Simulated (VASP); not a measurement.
# YBe (Cmmm) in VASP: single point with PBE

Aim: the single point of YBe with PBE.

All numbers are computed with VASP 6.6.1; they aren't measurements. Logs are shortened: lines on timing, memory, paths and dates and some standing lists are left out, and cuts for length are marked.

### 1 The cell of the first run

The structure is orthorhombic, space group Cmmm (No. 65). The conventional cell has a = 6.625 Å, b = 6.997 Å, c = 3.425 Å, α = 90.00°, β = 90.00°, γ = 90.00°. Within 3.8 Å of Y (site symmetry m2m) lie 8 Be at 2.87 to 3.07 Å and 6 Y at 3.30 to 3.69 Å. Within 3.6 Å of Be (site symmetry 2mm) lie 5 Be at 2.75 to 3.54 Å and 8 Y at 2.87 to 3.07 Å.

### 2 Single point, PBE

Input file INCAR:

```
  PREC = Accurate
  ENCUT = 520
  EDIFF = 1E-6
  ISMEAR = 0
  SIGMA = 0.1
  LREAL = False
  LASPH = True
  NELM = 100
  ALGO = Fast
  ISIF = 2
  LWAVE = False
  LCHARG = False
  GGA = PE
  NBANDS = 21
```

Input file KPOINTS:

```
regular mesh
0
Gamma
  10 10 14
```

Input file POSCAR:

```
YBe
1.0
    3.3125152258     -3.4986495492      0.0000000000
    3.3125152258      3.4986495492      0.0000000000
    0.0000000000      0.0000000000      3.4249563704
Y Be
2 2
Direct
    0.7639074238      0.2360925762      0.0000000000
    0.2360925762      0.7639074238      0.0000000000
    0.2922785638      0.2922785638      0.5000000000
    0.7077214362      0.7077214362      0.5000000000
```

Potentials or basis: VASP PAW PBE potentials, release 64 (Y_sv, Be).

Command:

```sh
$ cat potpaw_PBE.64/Y_sv/POTCAR potpaw_PBE.64/Be/POTCAR > POTCAR
$ mpirun -np 1 vasp_std > vasp.out
```

OUTCAR:

```text
PREC = Accurate
   ENCUT = 520
   EDIFF = 1E-6
   ISMEAR = 0
   LREAL = False
   LASPH = True
   NELM = 100
   ISIF = 2
   GGA = PE

 ion  position               nearest neighbor table
   1  0.764  0.236  0.000-   3 2.87   4 2.87   3 2.87   4 2.87   3 3.07   3 3.07   4 3.07   4 3.07
                             2 3.30   2 3.32   2 3.32   2 3.69
   2  0.236  0.764  0.000-   3 2.87   4 2.87   3 2.87   4 2.87   3 3.07   3 3.07   4 3.07   4 3.07
                             1 3.30   1 3.32   1 3.32   1 3.69
   3  0.292  0.292  0.500-   1 2.87   2 2.87   1 2.87   2 2.87   2 3.07   2 3.07   1 3.07   1 3.07

   4  0.708  0.708  0.500-   1 2.87   2 2.87   1 2.87   2 2.87   2 3.07   2 3.07   1 3.07   1 3.07

  LATTYP: Found a base centered orthorhombic cell.
 ALAT       =     6.6250304516
 B/A-ratio  =     1.0561912356
 C/A-ratio  =     0.5169721702

  Lattice vectors:

 A1 = (   3.3125152258,  -3.4986495492,   0.0000000000)
 A2 = (   3.3125152258,   3.4986495492,   0.0000000000)
 A3 = (   0.0000000000,   0.0000000000,   3.4249563704)

Analysis of symmetry for initial positions (statically):
=====================================================================
 Subroutine PRICEL returns:
 Original cell was already a primitive cell.

 Routine SETGRP: Setting up the symmetry group for a
 base centered orthorhombic supercell.

 Subroutine GETGRP returns: Found  8 space group operations
 (whereof  8 operations were pure point group operations)
 out of a pool of  8 trial point group operations.

The static configuration has the point symmetry D_2h.

Analysis of symmetry for dynamics (positions and initial velocities):
=====================================================================
 Subroutine PRICEL returns:
 Original cell was already a primitive cell.

 Routine SETGRP: Setting up the symmetry group for a
 base centered orthorhombic supercell.

 Subroutine GETGRP returns: Found  8 space group operations
 (whereof  8 operations were pure point group operations)
 out of a pool of  8 trial point group operations.

The dynamic configuration has the point symmetry D_2h.

 Subroutine INISYM returns: Found  8 space group operations
 (whereof  8 operations are pure point group operations),
 and found     1 'primitive' translations

----------------------------------------------------------------------------------------

                                     Primitive cell

  volume of cell :      79.3859

  direct lattice vectors                    reciprocal lattice vectors
     3.312515226 -3.498649549  0.000000000     0.150942702 -0.142912285  0.000000000
     3.312515226  3.498649549  0.000000000     0.150942702  0.142912285  0.000000000
     0.000000000  0.000000000  3.424956370     0.000000000  0.000000000  0.291974522

  length of vectors
     4.818018866  4.818018866  3.424956370     0.207864428  0.207864428  0.291974522

  position of ions in fractional coordinates (direct lattice)
     0.763907424  0.236092576  0.000000000
     0.236092576  0.763907424  0.000000000
     0.292278564  0.292278564  0.500000000
     0.707721436  0.707721436  0.500000000

  ion indices of the primitive-cell ions
   primitive index   ion index
                 1           1
                 2           2
                 3           3
                 4           4

----------------------------------------------------------------------------------------

 KPOINTS: regular mesh

Automatic generation of k-mesh.
 Grid dimensions read from file:
 generate k-points for:   10   10   14

 Generating k-lattice:

  Cartesian coordinates                     Fractional coordinates (reciprocal lattice)
     0.015094270 -0.014291228  0.000000000     0.100000000 -0.000000000  0.000000000
     0.015094270  0.014291228  0.000000000    -0.000000000  0.100000000  0.000000000
     0.000000000  0.000000000  0.020855323     0.000000000  0.000000000  0.071428571

  Length of vectors
     0.020786443  0.020786443  0.020855323

  Shift w.r.t. Gamma in fractional coordinates (k-lattice)
     0.000000000  0.000000000  0.000000000

 Subroutine IBZKPT returns following result:
 ===========================================

 Found    248 irreducible k-points:

 Following reciprocal coordinates:
            Coordinates               Weight
  0.000000  0.000000  0.000000      1.000000
  0.100000  0.000000  0.000000      4.000000
  0.200000  0.000000  0.000000      4.000000
  0.300000 -0.000000  0.000000      4.000000
  0.400000 -0.000000  0.000000      4.000000
  0.500000  0.000000  0.000000      2.000000
[... 16 lines left out ...]
  0.300000  0.300000  0.000000      2.000000
  0.400000  0.300000  0.000000      4.000000
 [... further k-points ...]
   k-points           NKPTS =    248   k-points in BZ     NKDIM =    248   number of bands    NBANDS=     21
   number of dos      NEDOS =    301   number of ions     NIONS =      4
   total plane-waves  NPLWV =  36288
   dimension x,y,z NGX =    36 NGY =   36 NGZ =   28
   dimension x,y,z NGXF=    72 NGYF=   72 NGZF=   56
   ions per type =               2   2
   NGX,Y,Z   is equivalent  to a cutoff of  12.42, 12.42, 13.59 a.u.
   NGXF,Y,Z  is equivalent  to a cutoff of  24.84, 24.84, 27.18 a.u.
 SYSTEM =  unknown system
   PREC   = accura    normal or accurate (medium, high low for compatibility)
   ISTART =      0    job   : 0-new  1-cont  2-samecut
   ICHARG =      2    charge: 1-file 2-atom 10-const
   ISPIN  =      1    spin polarized calculation?
   LNONCOLLINEAR =      F non collinear calculations
   LSORBIT =      F    spin-orbit coupling
   LASPH  =      T    aspherical Exc in radial PAW
   ENCUT  =  520.0 eV  38.22 Ry    6.18 a.u.   8.96  8.96  6.37*2*pi/ulx,y,z
   NELM   =    100;   NELMIN=  2; NELMDL= -5     # of ELM steps
   EDIFF  = 0.1E-05   stopping-criterion for ELM
   LREAL  =      F    real-space projection
   EDIFFG = 0.1E-04   stopping-criterion for IOM
   NSW    =      0    number of steps for IOM
   IBRION =     -1    ionic relax: 0-MD 1-quasi-New 2-CG
   NFREE  =      0    steps in history (QN), initial steepest desc. (CG)
   ISIF   =      2    stress and relaxation
   ISYM   =      2    0-nonsym 1-usesym 2-fastsym
   POTIM  = 0.5000    time-step for ionic-motion
   TEBEG  =    0.0;   TEEND  =   0.0 temperature during run
   PSTRESS=    0.0 pullay stress
   NELECT =      26.0000    total number of electrons
   NUPDOWN=      -1.0000    fix difference up-down
   EMIN   =  10.00;   EMAX   =-10.00  energy-range for DOS
   EFERMI =   0.00;   METHOD = LEGACY
   ISMEAR =     0;   SIGMA  =   0.10  broadening in eV -4-tet -1-fermi 0-gaus
   EFERMI_NEDOS =   21; number of points for ismear=-14 and -15
   IALGO  =     68    algorithm
   IMIX   =      4    mixing-type and parameters
     AMIX     =   0.40;   BMIX     =  1.00
     AMIX_MAG =   1.60;   BMIX_MAG =  1.00
  volume/ion in A,a.u.               =      19.85       133.93
  Fermi-wavevector in a.u.,A,eV,Ry     =   1.128457  2.132474 17.325851  1.273414
  Thomas-Fermi vector in A             =   2.265147
   LORBIT       =      0    0 simple, 1 ext, 2 COOP (PROOUT), +10 PAW based schemes
   GGA     = PE    functional components
   LHFCALC =     F    Hartree Fock is set to
   AEXX    =    0.0000 exact exchange contribution
   IVDW    =     0    specifies the selected vdW correction
   LEPSILON=     F    determine dielectric tensor
   LRPA    =     F    only Hartree local field effects (RPA)
 non-spin polarized calculation
 RMM-DIIS sequential band-by-band and
 Gauss-broadening in eV      SIGMA  =   0.10
  energy-cutoff  :      520.00
  volume of cell :       79.39
 maximum number of plane-waves:      2160
   NGX = 17   NGY = 17   NGZ = 13

 number of electron      26.0000002 magnetization

 Free energy of the ion-electron system (eV)
  ---------------------------------------------------
  ext. energy  EPLUGINS =         0.00000000
  ---------------------------------------------------
  free energy    TOTEN  =       -20.04976674 eV

  energy without entropy =      -20.03442856  energy(sigma->0) =      -20.04209765

 E-fermi :   3.6165     XC(G=0):  -9.8716

 val. band max:        3.6150719596   @ k =   0.2000   0.1000   0.0714
 cond. band min:       3.6181078215   @ k =   0.5000   0.1000   0.0000
 fundamental gap:      0.0030358619
 Fermi energy:         3.6165495248

 k-point     1 :       0.0000    0.0000    0.0000
  band No.  band energies     occupation
      1     -38.6975      2.00000
      2     -38.6036      2.00000
      3     -19.0172      2.00000
      4     -18.8695      2.00000
      5     -18.4993      2.00000
      6     -18.4624      2.00000
[... 13 lines left out ...]
     20       8.8624      0.00000
     21       9.4605      0.00000

 k-point     2 :       0.1000    0.0000    0.0000
  band No.  band energies     occupation
      1     -38.6953      2.00000
      2     -38.6058      2.00000
      3     -19.0049      2.00000
      4     -18.8642      2.00000
      5     -18.5070      2.00000
      6     -18.4691      2.00000
[... 13 lines left out ...]
     20       8.3624      0.00000
     21       9.5555      0.00000

 k-point     3 :       0.2000    0.0000    0.0000
  band No.  band energies     occupation
      1     -38.6890      2.00000
      2     -38.6120      2.00000
      3     -18.9689      2.00000
      4     -18.8490      2.00000
      5     -18.5298      2.00000
      6     -18.5111      2.00000
[... 13 lines left out ...]
     20       8.1160      0.00000
     21       8.3654      0.00000
[... 457 lines left out ...]
 k-point    23 :       0.3000    0.3000    0.0000
  band No.  band energies     occupation
      1     -38.6603      2.00000
      2     -38.6403      2.00000
      3     -18.9371      2.00000
      4     -18.8686      2.00000
      5     -18.6307      2.00000
      6     -18.4555      2.00000
[... 13 lines left out ...]
     20       8.6589      0.00000
     21       8.6852      0.00000

 k-point    24 :       0.4000    0.3000    0.0000
  band No.  band energies     occupation
      1     -38.6537      2.00000
      2     -38.6466      2.00000
      3     -18.9680      2.00000
      4     -18.9256      2.00000
      5     -18.5464      2.00000
      6     -18.4548      2.00000
[... 13 lines left out ...]
     20       8.6607      0.00000
     21       9.0272      0.00000

 [... further k-points ...]

------------------------ aborting loop because EDIFF is reached ----------------------------------------

  FORCE on cell =-STRESS in cart. coord.  units (eV):
  Direction    XX          YY          ZZ          XY          YZ          ZX
  --------------------------------------------------------------------------------------
  -------------------------------------------------------------------------------------
  Total       -0.0268434     -0.0400043     -0.0460441      0.0000000      0.0000000      0.0000000
  in kB       -0.5417582     -0.8073729     -0.9292685      0.0000000      0.0000000      0.0000000
  external PRESSURE =      -0.7594665 kB  Pullay stress =       0.0000000 kB

 VOLUME and BASIS-vectors are now :
 -----------------------------------------------------------------------------
  energy-cutoff  :      520.00
  volume of cell :       79.39
      direct lattice vectors                 reciprocal lattice vectors
     3.312515226 -3.498649549  0.000000000     0.150942702 -0.142912285  0.000000000
     3.312515226  3.498649549  0.000000000     0.150942702  0.142912285  0.000000000
     0.000000000  0.000000000  3.424956370     0.000000000  0.000000000  0.291974522

 POSITION                                       TOTAL-FORCE (eV/Angst)
 -----------------------------------------------------------------------------------
      3.31252     -1.84664      0.00000         0.000000      0.000700     -0.000000
      3.31252      1.84664      0.00000         0.000000     -0.000700      0.000000
      1.93635      0.00000      1.71248        -0.006956      0.000000      0.000000
      4.68868      0.00000      1.71248         0.006956      0.000000     -0.000000
 -----------------------------------------------------------------------------------
    total drift:                                0.000000      0.000000      0.000000

  FREE ENERGIE OF THE ION-ELECTRON SYSTEM (eV)
  ---------------------------------------------------
  free  energy   TOTEN  =       -20.0497667364 eV

  energy  without entropy=      -20.0344285642  energy(sigma->0) =      -20.04209765
```

Run time: 5.4 min. Hardware: 1 thread of AMD EPYC 9R45 (Zen 5), shared host; peak memory 0.47 GiB.

What came out:

```yaml
Free_energy: -20.0498 eV
Pressure: -0.1 GPa
Largest_force: 0.007 eV/Å
Band_gap_on_the_k_mesh: zero (bands 13 and 14 overlap by 1.52 eV)
```

Forces on the atoms (eV/Å):
```
Y    0.000  0.001  0.000
Y    0.000 -0.001  0.000
Be  -0.007  0.000  0.000
Be   0.007  0.000  0.000
```

Levels at points of the mesh, in eV from the Fermi level:
```tsv
k point	band 11	band 12	band 13	band 14	band 15	band 16
(0.00, 0.00, 0.00)	-0.73	-0.16	0.14	0.16	0.33	2.87
(0.50, 0.00, 0.00)	-0.67	-0.58	-0.35	0.46	1.46	1.92
(0.50, 0.50, 0.00)	-2.59	-2.57	0.59	0.86	1.21	1.37
(0.00, 0.00, 0.50)	-1.99	-1.97	-1.85	0.64	0.92	1.13
(0.50, 0.00, 0.50)	-1.74	-1.41	-0.82	-0.75	2.09	2.11
(0.50, 0.50, 0.50)	-0.66	-0.25	-0.04	0.10	0.22	0.82
```
